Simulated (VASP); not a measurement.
# WS2 (P6_3/mmc) in VASP: a series of runs

WS2 is run at these levels: LDA; tasks: single point, relaxation of cell and atoms.

Everything below comes from runs of VASP 6.6.1. Logs are shortened: lines on timing, memory, paths and dates and some standing lists are left out, and cuts for length are marked.

## Step 1: The cell of the first run

It takes space group P6_3/mmc (No. 194, hexagonal). Conventional cell: a = 3.127 Å, b = 3.127 Å, c = 12.160 Å, α = 90.00°, β = 90.00°, γ = 120.00°. Within 3.2 Å of W (site symmetry -6m2) lie 6 S at 2.39 Å and 6 W at 3.13 Å. Within 3.2 Å of S (site symmetry 3m) lie 3 W at 2.39 Å and 7 S at 3.12 to 3.13 Å.

## Step 2: Single point, LDA

INCAR reads:

```
SYSTEM = WS2
PREC = Accurate ; ENCUT = 520
EDIFF = 1E-6 ; ISMEAR = 0
SIGMA = 0.02 ; LREAL = .False.
LASPH = .True. ; NELM = 80
ALGO = Normal ; ISIF = 2
LWAVE = .False. ; LCHARG = .True.
GGA = CA ; LELF = .True.
LVHAR = .True. ; NBANDS = 35
```

KPOINTS reads:

```
Automatic mesh
0
Gamma
  12 12 2
  0 0 0
```

POSCAR reads:

```
WS2
1.0
    3.1269995533      0.0000000028      0.0000000000
   -1.5634997791      2.7080610493      0.0000000000
    0.0000000000      0.0000000000     12.1602604462
W S
2 4
Direct
    0.3333333333      0.6666666667      0.2500000000
    0.6666666667      0.3333333333      0.7500000000
    0.3333333333      0.6666666667      0.6215380483
    0.6666666667      0.3333333333      0.1215380483
    0.3333333333      0.6666666667      0.8784619517
    0.6666666667      0.3333333333      0.3784619517
```

Potentials or basis: VASP PAW LDA potentials, release 64 (W_sv, S).

Launch:

```console
$ cat potpaw_LDA.64/W_sv/POTCAR potpaw_LDA.64/S/POTCAR > POTCAR
$ mpirun -np 1 vasp_std > vasp.out
```

OUTCAR:

```text
SYSTEM = WS2
   PREC = Accurate
   ENCUT = 520
   EDIFF = 1E-6
   ISMEAR = 0
   LREAL = .False.
   LASPH = .True.
   NELM = 80
   ISIF = 2
   GGA = CA

 ion  position               nearest neighbor table
   1  0.333  0.667  0.250-   4 2.39   6 2.39   4 2.39   6 2.39   4 2.39   6 2.39
   2  0.667  0.333  0.750-   3 2.39   5 2.39   3 2.39   5 2.39   3 2.39   5 2.39
   3  0.333  0.667  0.622-   2 2.39   2 2.39   2 2.39
   4  0.667  0.333  0.122-   1 2.39   1 2.39   1 2.39
   5  0.333  0.667  0.878-   2 2.39   2 2.39   2 2.39
   6  0.667  0.333  0.378-   1 2.39   1 2.39   1 2.39

  LATTYP: Found a hexagonal cell.
 ALAT       =     3.1269995533
 C/A-ratio  =     3.8887950698

  Lattice vectors:

 A1 = (   3.1269995533,   0.0000000028,   0.0000000000)
 A2 = (  -1.5634997791,   2.7080610493,   0.0000000000)
 A3 = (   0.0000000000,   0.0000000000,  12.1602604462)

Analysis of symmetry for initial positions (statically):
=====================================================================
 Subroutine PRICEL returns:
 Original cell was already a primitive cell.

 Routine SETGRP: Setting up the symmetry group for a
 hexagonal supercell.

 Subroutine GETGRP returns: Found 24 space group operations
 (whereof 12 operations were pure point group operations)
 out of a pool of 24 trial point group operations.

The static configuration has the point symmetry D_3d.
 The point group associated with its full space group is D_6h.

Analysis of symmetry for dynamics (positions and initial velocities):
=====================================================================
 Subroutine PRICEL returns:
 Original cell was already a primitive cell.

 Routine SETGRP: Setting up the symmetry group for a
 hexagonal supercell.

 Subroutine GETGRP returns: Found 24 space group operations
 (whereof 12 operations were pure point group operations)
 out of a pool of 24 trial point group operations.

The dynamic configuration has the point symmetry D_3d.
 The point group associated with its full space group is D_6h.

 Subroutine INISYM returns: Found 24 space group operations
 (whereof 12 operations are pure point group operations),
 and found     1 'primitive' translations

----------------------------------------------------------------------------------------

                                     Primitive cell

  volume of cell :     102.9744

  direct lattice vectors                    reciprocal lattice vectors
     3.126999553  0.000000003  0.000000000     0.319795377  0.184633947  0.000000000
    -1.563499779  2.708061049  0.000000000    -0.000000000  0.369267894  0.000000000
     0.000000000  0.000000000 12.160260446     0.000000000  0.000000000  0.082235081

  length of vectors
     3.126999553  3.126999553 12.160260446     0.369267894  0.369267894  0.082235081

  position of ions in fractional coordinates (direct lattice)
     0.333333333  0.666666667  0.250000000
     0.666666667  0.333333333  0.750000000
     0.333333333  0.666666667  0.621538048
     0.666666667  0.333333333  0.121538048
     0.333333333  0.666666667  0.878461952
     0.666666667  0.333333333  0.378461952

  ion indices of the primitive-cell ions
   primitive index   ion index
                 1           1
                 2           2
                 3           3
                 4           4
                 5           5
                 6           6

----------------------------------------------------------------------------------------

 KPOINTS: Automatic mesh

Automatic generation of k-mesh.
 Grid dimensions read from file:
 generate k-points for:   12   12    2

 Generating k-lattice:

  Cartesian coordinates                     Fractional coordinates (reciprocal lattice)
     0.026649615  0.015386162  0.000000000     0.083333333  0.000000000  0.000000000
    -0.000000000  0.030772324  0.000000000     0.000000000  0.083333333  0.000000000
     0.000000000  0.000000000  0.041117540     0.000000000  0.000000000  0.500000000

  Length of vectors
     0.030772324  0.030772324  0.041117540

  Shift w.r.t. Gamma in fractional coordinates (k-lattice)
     0.000000000  0.000000000  0.000000000

 Subroutine IBZKPT returns following result:
 ===========================================

 Found     38 irreducible k-points:

 Following reciprocal coordinates:
            Coordinates               Weight
  0.000000  0.000000  0.000000      1.000000
  0.083333  0.000000  0.000000      6.000000
  0.166667  0.000000  0.000000      6.000000
  0.250000  0.000000  0.000000      6.000000
  0.333333  0.000000  0.000000      6.000000
  0.416667  0.000000  0.000000      6.000000
[... 16 lines left out ...]
  0.250000  0.000000  0.500000      6.000000
  0.333333  0.000000  0.500000      6.000000
 [... further k-points ...]
   k-points           NKPTS =     38   k-points in BZ     NKDIM =     38   number of bands    NBANDS=     35
   number of dos      NEDOS =    301   number of ions     NIONS =      6
   total plane-waves  NPLWV =  51840
   dimension x,y,z NGX =    24 NGY =   24 NGZ =   90
   dimension x,y,z NGXF=    48 NGYF=   48 NGZF=  180
   ions per type =               2   4
   NGX,Y,Z   is equivalent  to a cutoff of  12.76, 12.76, 12.30 a.u.
   NGXF,Y,Z  is equivalent  to a cutoff of  25.52, 25.52, 24.61 a.u.
 SYSTEM =  WS2
   PREC   = accura    normal or accurate (medium, high low for compatibility)
   ISTART =      0    job   : 0-new  1-cont  2-samecut
   ICHARG =      2    charge: 1-file 2-atom 10-const
   ISPIN  =      1    spin polarized calculation?
   LNONCOLLINEAR =      F non collinear calculations
   LSORBIT =      F    spin-orbit coupling
   LASPH  =      T    aspherical Exc in radial PAW
   ENCUT  =  520.0 eV  38.22 Ry    6.18 a.u.   5.81  5.81 22.61*2*pi/ulx,y,z
   NELM   =     80;   NELMIN=  2; NELMDL= -5     # of ELM steps
   EDIFF  = 0.1E-05   stopping-criterion for ELM
   LREAL  =      F    real-space projection
   EDIFFG = 0.1E-04   stopping-criterion for IOM
   NSW    =      0    number of steps for IOM
   IBRION =     -1    ionic relax: 0-MD 1-quasi-New 2-CG
   NFREE  =      0    steps in history (QN), initial steepest desc. (CG)
   ISIF   =      2    stress and relaxation
   ISYM   =      2    0-nonsym 1-usesym 2-fastsym
   POTIM  = 0.5000    time-step for ionic-motion
   TEBEG  =    0.0;   TEEND  =   0.0 temperature during run
   PSTRESS=    0.0 pullay stress
   NELECT =      52.0000    total number of electrons
   NUPDOWN=      -1.0000    fix difference up-down
   EMIN   =  10.00;   EMAX   =-10.00  energy-range for DOS
   EFERMI =   0.00;   METHOD = LEGACY
   ISMEAR =     0;   SIGMA  =   0.02  broadening in eV -4-tet -1-fermi 0-gaus
   EFERMI_NEDOS =   21; number of points for ismear=-14 and -15
   IALGO  =     38    algorithm
   IMIX   =      4    mixing-type and parameters
     AMIX     =   0.40;   BMIX     =  1.00
     AMIX_MAG =   1.60;   BMIX_MAG =  1.00
  volume/ion in A,a.u.               =      17.16       115.82
  Fermi-wavevector in a.u.,A,eV,Ry     =   1.303666  2.463571 23.123702  1.699544
  Thomas-Fermi vector in A             =   2.434653
   LORBIT       =      0    0 simple, 1 ext, 2 COOP (PROOUT), +10 PAW based schemes
   GGA     = CA    functional components
   LHFCALC =     F    Hartree Fock is set to
   AEXX    =    0.0000 exact exchange contribution
   IVDW    =     0    specifies the selected vdW correction
   LEPSILON=     F    determine dielectric tensor
   LRPA    =     F    only Hartree local field effects (RPA)
 non-spin polarized calculation
 Gauss-broadening in eV      SIGMA  =   0.02
  energy-cutoff  :      520.00
  volume of cell :      102.97
 maximum number of plane-waves:      2798
 NGX is ok and might be reduce to    24
   NGX = 11   NGY = 11   NGZ = 45

 number of electron      51.9999994 magnetization

 Free energy of the ion-electron system (eV)
  ---------------------------------------------------
  ext. energy  EPLUGINS =         0.00000000
  ---------------------------------------------------
  free energy    TOTEN  =       -52.52580690 eV

  energy without entropy =      -52.52580690  energy(sigma->0) =      -52.52580690

 E-fermi :   8.1027     XC(G=0): -11.4187

 val. band max:        7.7729173353   @ k =   0.0000   0.0000   0.0000
 cond. band min:       8.6258780696   @ k =   0.1667   0.1667   0.0000
 fundamental gap:      0.8529607343
 Fermi energy:         8.1026578655

 k-point     1 :       0.0000    0.0000    0.0000
  band No.  band energies     occupation
      1     -66.3778      2.00000
      2     -66.3778      2.00000
      3     -30.9399      2.00000
      4     -30.9399      2.00000
      5     -30.7196      2.00000
      6     -30.7196      2.00000
[... 27 lines left out ...]
     34      10.3895      0.00000
     35      12.6112      0.00000

 k-point     2 :       0.0833    0.0000    0.0000
  band No.  band energies     occupation
      1     -66.3763      2.00000
      2     -66.3763      2.00000
      3     -30.9348      2.00000
      4     -30.9347      2.00000
      5     -30.7481      2.00000
      6     -30.7481      2.00000
[... 27 lines left out ...]
     34      10.3536      0.00000
     35      13.1739      0.00000

 k-point     3 :       0.1667    0.0000    0.0000
  band No.  band energies     occupation
      1     -66.3722      2.00000
      2     -66.3722      2.00000
      3     -30.9206      2.00000
      4     -30.9205      2.00000
      5     -30.8252      2.00000
      6     -30.8252      2.00000
[... 27 lines left out ...]
     34      10.9172      0.00000
     35      14.2827      0.00000

 k-point     4 :       0.2500    0.0000    0.0000
  band No.  band energies     occupation
      1     -66.3666      2.00000
      2     -66.3665      2.00000
      3     -30.9289      2.00000
      4     -30.9289      2.00000
      5     -30.9012      2.00000
      6     -30.9011      2.00000
[... 27 lines left out ...]
     34      11.5083      0.00000
     35      14.5913      0.00000

 k-point     5 :       0.3333    0.0000    0.0000
  band No.  band energies     occupation
      1     -66.3609      2.00000
      2     -66.3609      2.00000
      3     -31.0308      2.00000
      4     -31.0308      2.00000
      5     -30.8817      2.00000
      6     -30.8816      2.00000
[... 638 lines left out ...]
 k-point    22 :       0.1667    0.0000    0.5000
  band No.  band energies     occupation
      1     -66.3722      2.00000
      2     -66.3722      2.00000
      3     -30.9206      2.00000
      4     -30.9206      2.00000
      5     -30.8252      2.00000
      6     -30.8252      2.00000
[... 27 lines left out ...]
     34      10.8532      0.00000
     35      14.4107      0.00000

 k-point    23 :       0.2500    0.0000    0.5000
  band No.  band energies     occupation
      1     -66.3665      2.00000
      2     -66.3665      2.00000
      3     -30.9289      2.00000
      4     -30.9289      2.00000
      5     -30.9011      2.00000
      6     -30.9011      2.00000
[... 27 lines left out ...]
     34      11.3739      0.00000
     35      14.4195      0.00000

 k-point    24 :       0.3333    0.0000    0.5000
  band No.  band energies     occupation
      1     -66.3609      2.00000
      2     -66.3609      2.00000
      3     -31.0308      2.00000
      4     -31.0308      2.00000
      5     -30.8817      2.00000
      6     -30.8817      2.00000
[... 27 lines left out ...]
     34      11.7334      0.00000
     35      13.6288      0.00000

 [... further k-points ...]

------------------------ aborting loop because EDIFF is reached ----------------------------------------

  FORCE on cell =-STRESS in cart. coord.  units (eV):
  Direction    XX          YY          ZZ          XY          YZ          ZX
  --------------------------------------------------------------------------------------
  -------------------------------------------------------------------------------------
  Total        0.2434247      0.2434247      0.2469309     -0.0000000      0.0000000      0.0000000
  in kB        3.7874435      3.7874435      3.8419962     -0.0000000      0.0000000      0.0000000
  external PRESSURE =       3.8056277 kB  Pullay stress =       0.0000000 kB

 VOLUME and BASIS-vectors are now :
 -----------------------------------------------------------------------------
  energy-cutoff  :      520.00
  volume of cell :      102.97
      direct lattice vectors                 reciprocal lattice vectors
     3.126999553  0.000000003  0.000000000     0.319795377  0.184633947  0.000000000
    -1.563499779  2.708061049  0.000000000    -0.000000000  0.369267894  0.000000000
     0.000000000  0.000000000 12.160260446     0.000000000  0.000000000  0.082235081

 POSITION                                       TOTAL-FORCE (eV/Angst)
 -----------------------------------------------------------------------------------
     -0.00000      1.80537      3.04007        -0.000000      0.000000      0.000000
      1.56350      0.90269      9.12020         0.000000     -0.000000      0.000000
     -0.00000      1.80537      7.55806         0.000000     -0.000000     -0.044262
      1.56350      0.90269      1.47793        -0.000000      0.000000     -0.044262
     -0.00000      1.80537     10.68233         0.000000     -0.000000      0.044262
      1.56350      0.90269      4.60220        -0.000000      0.000000      0.044262
 -----------------------------------------------------------------------------------
    total drift:                               -0.000000      0.000000     -0.000000

  FREE ENERGIE OF THE ION-ELECTRON SYSTEM (eV)
  ---------------------------------------------------
  free  energy   TOTEN  =       -52.5258069012 eV

  energy  without entropy=      -52.5258069012  energy(sigma->0) =      -52.52580690
```

Wall time 91 s (1 thread of Intel Xeon Platinum 8488C (Sapphire Rapids), shared host); peak memory 0.25 GiB.

Results:

* Free energy: -52.5258 eV
* Pressure: 0.4 GPa
* Largest force: 0.044 eV/Å
* Band gap on the k mesh: 0.85 eV (least direct gap 1.89 eV)

Forces in eV/Å, atoms in the order of the input:
```
W    0.000  0.000  0.000
W    0.000  0.000  0.000
S    0.000  0.000 -0.044
S    0.000  0.000 -0.044
S    0.000  0.000  0.044
S    0.000  0.000  0.044
```

Caveat: spin-orbit coupling is left out, which moves the levels of the heavy elements.

## Step 3: Single point, LDA

INCAR reads:

```
SYSTEM = WS2
PREC = Accurate
ENCUT = 520
EDIFF = 1E-7
ISMEAR = 0
SIGMA = 0.02
LREAL = .FALSE.
LASPH = .TRUE.
NELM = 100
ALGO = Normal
ISIF = 2
LWAVE = .FALSE.
LCHARG = .FALSE.
GGA = CA
NBANDS = 35
```

KPOINTS reads:

```
Automatic mesh
0
G
  12 12 4
  0 0 0
```

POSCAR is that of step 2.

Potentials or basis: VASP PAW LDA potentials, release 64 (W_sv, S).

Launch:

```console
$ cat potpaw_LDA.64/W_sv/POTCAR potpaw_LDA.64/S/POTCAR > POTCAR
$ mpirun -np 1 vasp_std > vasp.out
```

It took 2.6 min on 1 thread of Intel Xeon Platinum 8488C (Sapphire Rapids), shared host; peak memory 0.29 GiB.

Results (log left out):

```yaml
Free_energy: -52.5261 eV
Pressure: 0.4 GPa
Largest_force: 0.045 eV/Å
Band_gap_on_the_k_mesh: 0.85 eV (least direct gap 1.89 eV)
```

Forces on the atoms (eV/Å):
```
W    0.000  0.000  0.000
W    0.000  0.000  0.000
S    0.000  0.000 -0.045
S    0.000  0.000 -0.045
S    0.000  0.000  0.045
S    0.000  0.000  0.045
```

Levels at points of the mesh, in eV from the valence-band top:
```tsv
k point	band 22	band 23	band 24	band 25	band 26	band 27	band 28	band 29	band 30	band 31
(0.00, 0.00, 0.00)	-2.24	-2.24	-1.45	-1.40	0.00	2.32	2.32	2.33	2.33	2.40
(0.50, 0.00, 0.00)	-2.81	-1.97	-1.78	-1.73	-1.59	2.33	2.38	2.55	2.94	3.06
(0.00, 0.00, 0.50)	-2.27	-2.27	-2.27	-0.33	-0.33	2.31	2.31	2.31	2.31	2.52
(0.50, 0.00, 0.50)	-2.96	-1.85	-1.85	-1.67	-1.67	2.35	2.35	2.78	2.78	3.38
```

Caveat: spin-orbit coupling is left out, which moves the levels of the heavy elements. A k mesh can miss the band edges.

## Step 4: Relaxation of cell and atoms, LDA

This run uses another cell than the first one, of 18.99 Å³/atom.

INCAR reads:

```
SYSTEM = WS2
ALGO = Normal ; EDIFF = 1E-7
EDIFFG = -0.002 ; ENCUT = 600
IBRION = 2 ; ISIF = 3
ISMEAR = 0 ; LASPH = .TRUE.
LCHARG = .FALSE. ; LREAL = .FALSE.
LWAVE = .FALSE. ; NELM = 60
NSW = 100 ; PREC = Accurate
SIGMA = 0.02
```

KPOINTS reads:

```
k-points
0
G
  12 12 2
  0 0 0
```

POSCAR reads:

```
WS2
1.0
    3.1842228900      0.0000000000      0.0000000000
   -1.5921114500      2.7576179200      0.0000000000
    0.0000000000      0.0000000000     12.9782823600
W S
2 4
Direct
    0.3333333300      0.6666666700      0.2500000000
    0.6666666700      0.3333333300      0.7500000000
    0.3333333300      0.6666666700      0.6298049400
    0.6666666700      0.3333333300      0.1298049400
    0.3333333300      0.6666666700      0.8701950600
    0.6666666700      0.3333333300      0.3701950600
```

Launch:

```console
$ cat potpaw_LDA.64/W_sv/POTCAR potpaw_LDA.64/S/POTCAR > POTCAR
$ mpirun -np 1 vasp_std > vasp.out
```

It took 33 min on 1 thread of Intel Xeon Platinum 8488C (Sapphire Rapids), shared host; peak memory 0.33 GiB.

Results (log left out):

- Free energy: -52.5290 eV
- Relaxed volume: 17.20 Å³/atom
- Relaxed cell: a = 3.130 Å, b = 3.130 Å, c = 12.162 Å, α = 90.00°, β = 90.00°, γ = 120.00°
- Space group after relaxing (to 0.1 Å): P6_3/mmc (No. 194)
- Energy gained by relaxing: 19.9 meV/atom
- Ionic steps: 25
- Pressure after relaxing: 0.0 GPa
- Band gap on the k mesh: 0.85 eV (least direct gap 1.88 eV)

The path:
| step | energy change (eV) | largest force (eV/Å) | pressure (GPa) | volume (Å³) |
| --- | --- | --- | --- | --- |
| 1 | 0.0000 | 0.2825 | -5.34 | 113.96 |
| 2 | 0.2121 | 1.7315 | 12.84 | 103.83 |
| 3 | -0.0645 | 0.3125 | -0.22 | 110.53 |
| 4 | -0.0645 | 0.3250 | -0.10 | 110.46 |
| 5 | -0.0780 | 0.0650 | -0.15 | 109.52 |
| 6 | -0.0781 | 0.0824 | -0.14 | 109.59 |
| 7 | -0.0813 | 0.0813 | -0.16 | 109.26 |
| 8 | -0.0905 | 0.0791 | -0.15 | 108.28 |
| 9 | -0.1066 | 0.0798 | -0.05 | 106.33 |
| 10 | -0.1174 | 0.0919 | 0.63 | 102.42 |
| 11 | -0.1185 | 0.0978 | 0.44 | 103.39 |
| 12 | -0.1119 | 0.2613 | -1.87 | 103.71 |
| 13 | -0.1193 | 0.0077 | -0.14 | 103.47 |
| 14 | -0.1194 | 0.0070 | 0.01 | 103.24 |
| 15 | -0.1194 | 0.0023 | -0.04 | 103.31 |
| 16 | -0.1194 | 0.0156 | 0.09 | 103.25 |
| 17 | -0.1194 | 0.0038 | 0.01 | 103.29 |
| 18 | -0.1194 | 0.0040 | -0.01 | 103.29 |
| 19 | -0.1194 | 0.0042 | -0.02 | 103.29 |
| 20 | -0.1194 | 0.0045 | -0.02 | 103.28 |
| 21 | -0.1195 | 0.0050 | -0.01 | 103.25 |
| 22 | -0.1195 | 0.0064 | 0.01 | 103.20 |
| 23 | -0.1195 | 0.0026 | 0.00 | 103.19 |
| 24 | -0.1195 | 0.0005 | -0.01 | 103.18 |
| 25 | -0.1195 | 0.0000 | 0.00 | 103.17 |

Final structure:
```
W S
1.0
     3.12984    0.00000    0.00000
    -1.56492    2.71052    0.00000
     0.00000    0.00000   12.16181
W S
2 4
Direct
  0.33333 0.66667 0.25000
  0.66667 0.33333 0.75000
  0.33333 0.66667 0.62147
  0.66667 0.33333 0.12147
  0.33333 0.66667 0.87853
  0.66667 0.33333 0.37853
```

Levels at points of the mesh, in eV from the valence-band top:
```tsv
k point	band 22	band 23	band 24	band 25	band 26	band 27	band 28	band 29	band 30	band 31
(0.00, 0.00, 0.00)	-2.24	-2.24	-1.44	-1.39	0.00	2.31	2.31	2.32	2.32	2.39
(0.50, 0.00, 0.00)	-2.80	-1.97	-1.78	-1.73	-1.58	2.32	2.37	2.55	2.93	3.05
(0.00, 0.00, 0.50)	-2.27	-2.27	-2.27	-0.33	-0.33	2.30	2.30	2.30	2.30	2.51
(0.50, 0.00, 0.50)	-2.96	-1.85	-1.85	-1.66	-1.66	2.34	2.34	2.77	2.77	3.38
```

Caveat: spin-orbit coupling is left out, which moves the levels of the heavy elements.

## Step 5: Summary

```tsv
task	cell	k mesh	cutoff (eV)	gap on the mesh (eV)	pressure (GPa)	largest force (eV/Å)
single point	a = 3.127, b = 3.127, c = 12.160 Å, angles 90.0, 90.0, 120.0°, 6 atoms, atomic positions A	12 × 12 × 2	520	0.85	0.4	0.04
single point	a = 3.127, b = 3.127, c = 12.160 Å, angles 90.0, 90.0, 120.0°, 6 atoms, atomic positions A	12 × 12 × 4	520	0.85	0.4	0.04
relaxation of cell and atoms	relaxed from a = 3.184, b = 3.184, c = 12.978 Å, angles 90.0, 90.0, 120.0°, 6 atoms, atomic positions B	12 × 12 × 2	600	0.85	0.0	-
```

Alike in all rows: level LDA; potentials or basis VASP PAW LDA potentials, release 64 (W_sv, S); no spin polarisation; smearing gaussian 0.02 eV.

Caveats: spin-orbit coupling is left out, which moves the levels of the heavy elements.

Total energies depend on the potentials used, so only differences within one code and one set of settings carry meaning.
